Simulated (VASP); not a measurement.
# TePb (Fm-3m) in VASP: further runs

The runs below take TePb through vibrations by perturbation theory, elastic constants, with PBEsol, LDA.

All numbers are computed with VASP 6.6.1; they aren't measurements. Logs are shortened: lines on timing, memory, paths and dates and some standing lists are left out, and cuts for length are marked.

**1. The cell of the first run**

It takes space group Fm-3m (No. 225, cubic). The conventional cell has a = 6.462 Å, b = 6.462 Å, c = 6.462 Å, α = 90.00°, β = 90.00°, γ = 90.00°. Pb (site symmetry m-3m) has 6 Te at 3.23 Å within 4.3 Å. Within 4.3 Å of Te (site symmetry m-3m) lie 6 Pb at 3.23 Å.

**2. Vibrations by perturbation theory, PBEsol**

Input file INCAR:

```
PREC     = Accurate       # precision mode
ENCUT    = 520            # plane-wave cutoff, eV
EDIFF    = 1E-8           # SCF threshold, eV
ISMEAR   = 0              # smearing method
SIGMA    = 0.01           # smearing width, eV
LREAL    = F              # projectors in reciprocal space
LASPH    = T              # aspherical terms in the spheres
NELM     = 100            # most SCF steps
ALGO     = Normal         # electronic algorithm
ISIF     = 2              # what is computed and relaxed
LWAVE    = F              # write WAVECAR
LCHARG   = T              # write CHGCAR
GGA      = PS             # functional
NBANDS   = 17             # bands
IBRION   = 8              # ionic algorithm
NSW      = 1              # ionic steps
LEPSILON = T              # dielectric tensor by DFPT
```

Input file KPOINTS:

```
Automatic mesh
0
Gamma
  6 6 6
```

Input file POSCAR:

```
TePb
1.0
    0.0000000000      3.2310000000      3.2310000000
    3.2310000000      0.0000000000      3.2310000000
    3.2310000000      3.2310000000      0.0000000000
Pb Te
1 1
Direct
    0.0000000000      0.0000000000      0.0000000000
    0.5000000000      0.5000000000      0.5000000000
```

Potentials or basis: VASP PAW PBE potentials, release 64 (Pb_d, Te).

Command:

```sh
$ cat potpaw_PBE.64/Pb_d/POTCAR potpaw_PBE.64/Te/POTCAR > POTCAR
$ mpirun -np 1 vasp_std > vasp.out
```

OUTCAR:

```text
PREC = Accurate
   ENCUT = 520
   EDIFF = 1E-8
   ISMEAR = 0
   LREAL = F
   LASPH = T
   NELM = 100
   ISIF = 2
   GGA = PS
   IBRION = 8
   NSW = 1
   LEPSILON = T

 ion  position               nearest neighbor table
   1  0.000  0.000  0.000-   2 3.23   2 3.23   2 3.23   2 3.23   2 3.23   2 3.23
   2  0.500  0.500  0.500-   1 3.23   1 3.23   1 3.23   1 3.23   1 3.23   1 3.23

  LATTYP: Found a face centered cubic cell.
 ALAT       =     6.4620000000

  Lattice vectors:

 A1 = (   0.0000000000,   3.2310000000,   3.2310000000)
 A2 = (   3.2310000000,   0.0000000000,   3.2310000000)
 A3 = (   3.2310000000,   3.2310000000,   0.0000000000)

Analysis of symmetry for initial positions (statically):
=====================================================================
 Subroutine PRICEL returns:
 Original cell was already a primitive cell.

 Routine SETGRP: Setting up the symmetry group for a
 face centered cubic supercell.

 Subroutine GETGRP returns: Found 48 space group operations
[... 9 lines left out ...]

 Routine SETGRP: Setting up the symmetry group for a
 face centered cubic supercell.

 Subroutine GETGRP returns: Found 48 space group operations
[... 11 lines left out ...]
                                     Primitive cell

  volume of cell :      67.4592

  direct lattice vectors                    reciprocal lattice vectors
     0.000000000  3.231000000  3.231000000    -0.154750851  0.154750851  0.154750851
     3.231000000  0.000000000  3.231000000     0.154750851 -0.154750851  0.154750851
     3.231000000  3.231000000  0.000000000     0.154750851  0.154750851 -0.154750851

  length of vectors
     4.569324020  4.569324020  4.569324020     0.268036337  0.268036337  0.268036337

  position of ions in fractional coordinates (direct lattice)
     0.000000000  0.000000000  0.000000000
     0.500000000  0.500000000  0.500000000

[... 521 lines left out ...]
 -----------------------------------------------------------------------------
     0.00078  0.00000 -0.00000
     0.00000  0.00802 -0.00000
     0.00000 -0.00000  0.00802

 MACROSCOPIC STATIC DIELECTRIC TENSOR (including local field effects in DFT)
 ------------------------------------------------------
          31.753403     0.000000     0.000000
           0.000000    31.753403    -0.000000
           0.000000     0.000000    31.753403
 ------------------------------------------------------

 PIEZOELECTRIC TENSOR (including local field effects)  for field in x, y, z        (e  Angst)
          XX          YY          ZZ          XY          YZ          ZX
  --------------------------------------------------------------------------------
  x     0.00000     0.00000     0.00000     0.00000     0.00000     0.00000
  y     0.00000     0.00000     0.00000     0.00000     0.00000     0.00000
  z     0.00000     0.00000     0.00000     0.00000     0.00000     0.00000

 PIEZOELECTRIC TENSOR (including local field effects)  for field in x, y, z        (C/m^2)
          XX          YY          ZZ          XY          YZ          ZX
  --------------------------------------------------------------------------------
  x     0.00000     0.00000     0.00000     0.00000     0.00000     0.00000
  y     0.00000     0.00000     0.00000     0.00000     0.00000     0.00000
  z     0.00000     0.00000     0.00000     0.00000     0.00000     0.00000

 BORN EFFECTIVE CHARGES (including local field effects) (in |e|, cummulative output)
 ---------------------------------------------------------------------------------
 ion    1
    1     5.59260     0.00000     0.00000
    2     0.00000     5.59260     0.00000
    3     0.00000     0.00000     5.59260
 ion    2
    1    -5.59260     0.00000     0.00000
    2     0.00000    -5.59260     0.00000
    3     0.00000     0.00000    -5.59260

 INTERNAL STRAIN TENSOR FOR ION    2 for displacements in x,y,z  (eV/Angst):
          X           Y           Z          XY          YZ          ZX
  --------------------------------------------------------------------------------
  x     0.00000     0.00000     0.00000     0.00000     0.00000     0.00000
  y     0.00000     0.00000     0.00000     0.00000     0.00000     0.00000
  z     0.00000     0.00000     0.00000     0.00000     0.00000     0.00000

 SECOND DERIVATIVES (NOT SYMMETRIZED)
 ------------------------------------
               1X          1Y          1Z          2X          2Y          2Z
  1X    -0.267988    0.000000    0.000000    0.267988    0.000000    0.000000
  1Y     0.000000   -0.267988    0.000000    0.000000    0.267988    0.000000
  1Z     0.000000    0.000000   -0.267988    0.000000    0.000000    0.267988
  2X     0.255171    0.000000    0.000000   -0.255171    0.000000    0.000000
  2Y     0.000000    0.255171    0.000000    0.000000   -0.255171    0.000000
  2Z     0.000000    0.000000    0.255171    0.000000    0.000000   -0.255171

 Eigenvectors and eigenvalues of the dynamical matrix
 ----------------------------------------------------

   1 f  =    0.897197 THz     5.637254 2PiTHz   29.927264 cm-1     3.710506 meV
             X         Y         Z           dx          dy          dz
      0.000000  0.000000  0.000000     0.000000    0.626721   -0.000000
      3.231000  3.231000  3.231000     0.000000   -0.779244    0.000000
[... 21 lines left out ...]
   6 f/i=    0.010737 THz     0.067460 2PiTHz    0.358136 cm-1     0.044403 meV
             X         Y         Z           dx          dy          dz
      0.000000  0.000000  0.000000    -0.239099    0.365476   -0.645352
      3.231000  3.231000  3.231000    -0.192300    0.293941   -0.519036

--------------------------------------------------------------------------------------------------------

 MACROSCOPIC STATIC DIELECTRIC TENSOR IONIC CONTRIBUTION
 ------------------------------------------------------
         320.640746     0.000000     0.000000
           0.000000   320.640746     0.000000
           0.000000     0.000000   320.640746
 ------------------------------------------------------

 ELASTIC MODULI CONTR FROM IONIC RELAXATION (kBar)
 Direction    XX          YY          ZZ          XY          YZ          ZX
 --------------------------------------------------------------------------------
 XX           0.0000      0.0000      0.0000      0.0000      0.0000      0.0000
 YY           0.0000      0.0000      0.0000      0.0000      0.0000      0.0000
 ZZ           0.0000      0.0000      0.0000      0.0000      0.0000      0.0000
 XY           0.0000      0.0000      0.0000      0.0000      0.0000      0.0000
 YZ           0.0000      0.0000      0.0000      0.0000      0.0000      0.0000
 ZX           0.0000      0.0000      0.0000      0.0000      0.0000      0.0000
 --------------------------------------------------------------------------------

 PIEZOELECTRIC TENSOR IONIC CONTR  for field in x, y, z        (C/m^2)
          XX          YY          ZZ          XY          YZ          ZX
  --------------------------------------------------------------------------------
  x     0.00000     0.00000     0.00000     0.00000     0.00000     0.00000
  y     0.00000     0.00000     0.00000     0.00000     0.00000     0.00000
  z     0.00000     0.00000     0.00000     0.00000     0.00000     0.00000
```

stdout:

```text
POSCAR found type information on POSCAR PbTe
 POSCAR found :  2 types and       2 ions
 scaLAPACK will be used
 -----------------------------------------------------------------------------
|                                                                             |
|                                                                             |
|     You enforced a specific xc type in the INCAR file but a different       |
[... 39 lines left out ...]
 force on displaced ion       1 direction 1 :  -0.268   0.000   0.000
 Born effective charge ion    1 direction 1 :   5.584   0.000   0.000
 Linear response progress:
 first order change of Fermi-energy  -0.25444E+00
 force on displaced ion       2 direction 1 :  -0.255   0.000   0.000
 Born effective charge ion    2 direction 1 :  -5.601   0.000   0.000
 Born effective charges drift removed
 Linear response finished
```

Wall time 7.1 min (1 thread of Intel Xeon 6975P-C, shared host); peak memory 0.3 GiB.

Results:

| Quantity | Value |
| --- | --- |
| Electronic dielectric tensor (diagonal) | 31.75 |
| Born charges (mean of the diagonal) | Pb +5.59; Te -5.59 e |
| Highest phonon frequency at Γ, LO-TO splitting left out | 30 cm⁻¹ |

Phonon frequencies in cm⁻¹ (negative: imaginary):
| q point | frequencies |
| --- | --- |
| (0.000, 0.000, 0.000) | 0 0 0 30 30 30 |

Electronic dielectric tensor:
```
31.75  0.00  0.00
 0.00 31.75  0.00
 0.00  0.00 31.75
```

Born effective charge tensors (e):
atom 1, Pb
```
5.59 0.00 0.00
0.00 5.59 0.00
0.00 0.00 5.59
```
atom 2, Te
```
-5.59  0.00  0.00
 0.00 -5.59  0.00
 0.00  0.00 -5.59
```

Caveat: the PAW data sets were made with another functional, which shifts forces and pressure a little; spin-orbit coupling is left out, which moves the levels of the heavy elements.

**3. Vibrations by perturbation theory, LDA**

Input file INCAR:

```
ALGO = Normal
EDIFF = 1E-8
ENCUT = 520
GGA = CA
IBRION = 8
ISIF = 2
ISMEAR = -1
LASPH = T
LCHARG = F
LREAL = F
LWAVE = F
NELM = 80
NSW = 1
PREC = Accurate
SIGMA = 0.05
```

Input file KPOINTS:

```
k-points
0
Gamma
  5 5 5
```

POSCAR is that of step 2.

Potentials or basis: VASP PAW LDA potentials, release 64 (Pb_d, Te).

Command:

```sh
$ cat potpaw_LDA.64/Pb_d/POTCAR potpaw_LDA.64/Te/POTCAR > POTCAR
$ mpirun -np 1 vasp_std > vasp.out
```

OUTCAR:

```text
EDIFF = 1E-8
   ENCUT = 520
   GGA = CA
   IBRION = 8
   ISIF = 2
   ISMEAR = -1
   LASPH = T
   LREAL = F
   NELM = 80
   NSW = 1
   PREC = Accurate

 ion  position               nearest neighbor table
   1  0.000  0.000  0.000-   2 3.23   2 3.23   2 3.23   2 3.23   2 3.23   2 3.23
   2  0.500  0.500  0.500-   1 3.23   1 3.23   1 3.23   1 3.23   1 3.23   1 3.23

  LATTYP: Found a face centered cubic cell.
 ALAT       =     6.4620000000

  Lattice vectors:

 A1 = (   0.0000000000,   3.2310000000,   3.2310000000)
[... 407 lines left out ...]
               1X          1Y          1Z          2X          2Y          2Z
  1X     0.063581    0.000000    0.000000   -0.063581    0.000000    0.000000
  1Y     0.000000    0.063581    0.000000    0.000000   -0.063581    0.000000
  1Z     0.000000    0.000000    0.063581    0.000000    0.000000   -0.063581
  2X    -0.075461    0.000000    0.000000    0.075461    0.000000    0.000000
  2Y     0.000000   -0.075461    0.000000    0.000000    0.075461    0.000000
  2Z     0.000000    0.000000   -0.075461    0.000000    0.000000    0.075461

 Eigenvectors and eigenvalues of the dynamical matrix
 ----------------------------------------------------

   1 f  =    0.019040 THz     0.119631 2PiTHz    0.635103 cm-1     0.078743 meV
             X         Y         Z           dx          dy          dz
      0.000000  0.000000  0.000000     0.000000   -0.811085    0.000000
      3.231000  3.231000  3.231000     0.000000   -0.584928    0.000000
[... 21 lines left out ...]
   6 f/i=    0.468927 THz     2.946355 2PiTHz   15.641722 cm-1     1.939326 meV
             X         Y         Z           dx          dy          dz
      0.000000  0.000000  0.000000    -0.584928    0.000000    0.000000
      3.231000  3.231000  3.231000     0.811085    0.000000    0.000000

--------------------------------------------------------------------------------------------------------

 ELASTIC MODULI CONTR FROM IONIC RELAXATION (kBar)
 Direction    XX          YY          ZZ          XY          YZ          ZX
 --------------------------------------------------------------------------------
 XX           0.0000      0.0000      0.0000      0.0000      0.0000      0.0000
 YY           0.0000      0.0000      0.0000      0.0000      0.0000      0.0000
 ZZ           0.0000      0.0000      0.0000      0.0000      0.0000      0.0000
 XY           0.0000      0.0000      0.0000      0.0000      0.0000      0.0000
 YZ           0.0000      0.0000      0.0000      0.0000      0.0000      0.0000
 ZX           0.0000      0.0000      0.0000      0.0000      0.0000      0.0000
 --------------------------------------------------------------------------------
```

OSZICAR:

```text
N       E                     dE             d eps       ncg     rms          rms(c)
DAV:   1     0.154531835305E+03    0.15453E+03   -0.93090E+03   280   0.136E+03
DAV:   2     0.236049463092E+01   -0.15217E+03   -0.14943E+03   292   0.339E+02
DAV:   3    -0.860246944828E+01   -0.10963E+02   -0.10924E+02   376   0.985E+01
[... 39 lines left out ...]
RMM:   7    -0.501987872123E-01    0.36562E-05   -0.12310E-07   845   0.298E-03    0.294E-04
RMM:   8    -0.501993264431E-01   -0.53923E-06   -0.26863E-08   862   0.103E-03    0.348E-04
RMM:   9    -0.501994863342E-01   -0.15989E-06   -0.13631E-08   908   0.429E-04    0.304E-04
RMM:  10    -0.501991453625E-01    0.34097E-06    0.11657E-09   880   0.155E-04    0.681E-05
RMM:  11    -0.501992831343E-01   -0.13777E-06   -0.97609E-09   749   0.912E-05    0.331E-05
RMM:  12    -0.501992739219E-01    0.92124E-08   -0.35019E-09   860   0.273E-05    0.123E-05
 Linear response finished
```

stdout:

```text
POSCAR found type information on POSCAR PbTe
 POSCAR found :  2 types and       2 ions
 scaLAPACK will be used
 LDA part: xc-table for (Slater(with rela. corr.)+CA(PZ))
 , standard interpolation
 POSCAR, INCAR and KPOINTS ok, starting setup
 FFT: planning ... GRIDC
 FFT: planning ... GRID_SOFT
 FFT: planning ... GRID
 WAVECAR not read
 entering main loop
 Linear response reoptimize wavefunctions to high precision
 Linear response DOF=           2
 Linear response progress:
 first order change of Fermi-energy   0.13142E-03
 force on displaced ion       1 direction 1 :   0.064   0.000   0.000
 Linear response progress:
 first order change of Fermi-energy   0.33199E-03
 force on displaced ion       2 direction 1 :   0.075   0.000   0.000
 Linear response finished
```

It took 66 s on 1 thread of Intel Xeon Platinum 8259CL at 2.50GHz (Skylake/Cascade Lake), shared host; peak memory 0.23 GiB.

Results:

- Highest phonon frequency at Γ, LO-TO splitting left out: 1 cm⁻¹

Phonon frequencies in cm⁻¹ (negative: imaginary):
| q point | frequencies |
| --- | --- |
| (0.000, 0.000, 0.000) | -16 -16 -16 1 1 1 |

Caveat: the cell wasn't relaxed at this level first, which shifts response properties; some modes are imaginary; this odd mesh misses L, where the gap lies, so gap, dielectric constants and Born charges aren't listed; spin-orbit coupling is left out, which moves the levels of the heavy elements.

**4. Elastic constants, PBEsol**

Input file INCAR:

```
SYSTEM = TePb
PREC = Accurate ; ENCUT = 600
EDIFF = 1E-8 ; ISMEAR = -1
SIGMA = 0.05 ; LREAL = .False.
LASPH = .True. ; NELM = 80
ALGO = Normal ; ISIF = 3
LWAVE = .False. ; LCHARG = .True.
GGA = PS ; IBRION = 6
NFREE = 2 ; POTIM = 0.015
NSW = 1
```

Input file KPOINTS:

```
Automatic mesh
0
Gamma
  5 5 5
  0 0 0
```

POSCAR is that of step 3.

Potentials or basis: VASP PAW PBE potentials, release 64 (Pb_d, Te).

Command:

```sh
$ cat potpaw_PBE.64/Pb_d/POTCAR potpaw_PBE.64/Te/POTCAR > POTCAR
$ mpirun -np 1 vasp_std > vasp.out
```

Wall time 13 min (1 thread of AMD EPYC 7R13, shared host); peak memory 0.25 GiB.

Results (log left out):

- Elastic constants C11, C12, C44: 121, 4, 15 GPa
- Voigt bulk modulus: 43 GPa
- Highest phonon frequency at Γ, LO-TO splitting left out: 21 cm⁻¹

Phonon frequencies in cm⁻¹ (negative: imaginary):
```
              q point     frequencies
(0.000, 0.000, 0.000)  0 0 0 21 21 21
```

Elastic tensor in Voigt notation (GPa, in the Cartesian axes of the cell as first typed):
```
121   4   4   0   0   0
  4 121   4   0   0   0
  4   4 121   0   0   0
  0   0   0  15   0   0
  0   0   0   0  15   0
  0   0   0   0   0  15
```

Clamped-ion elastic tensor (GPa):
```
121   4   4   0   0   0
  4 121   4   0   0   0
  4   4 121   0   0   0
  0   0   0  15   0   0
  0   0   0   0  15   0
  0   0   0   0   0  15
```

On the elastic constants: the cell is under a tension of 0.39 GPa (a pressure of −0.39 GPa), the mean of the first three numbers on OUTCAR's first "in kB" line. By the convention of its IBRION = 6 tables, VASP leaves the pressure out of the nine constants of the upper-left block (C11, C12, …, C33). The slopes of stress against strain, which give the moduli and decide stability, include it. So 0.39 GPa was taken from those nine, and the others, such as C44, are unchanged. That makes C11 121 GPa in place of 122, and the Voigt bulk modulus 43 GPa in place of 44.

Caveat: this odd mesh misses L, where the gap lies, so gap, dielectric constants and Born charges aren't listed; the PAW data sets were made with another functional, which shifts forces and pressure a little; spin-orbit coupling is left out, which moves the levels of the heavy elements.
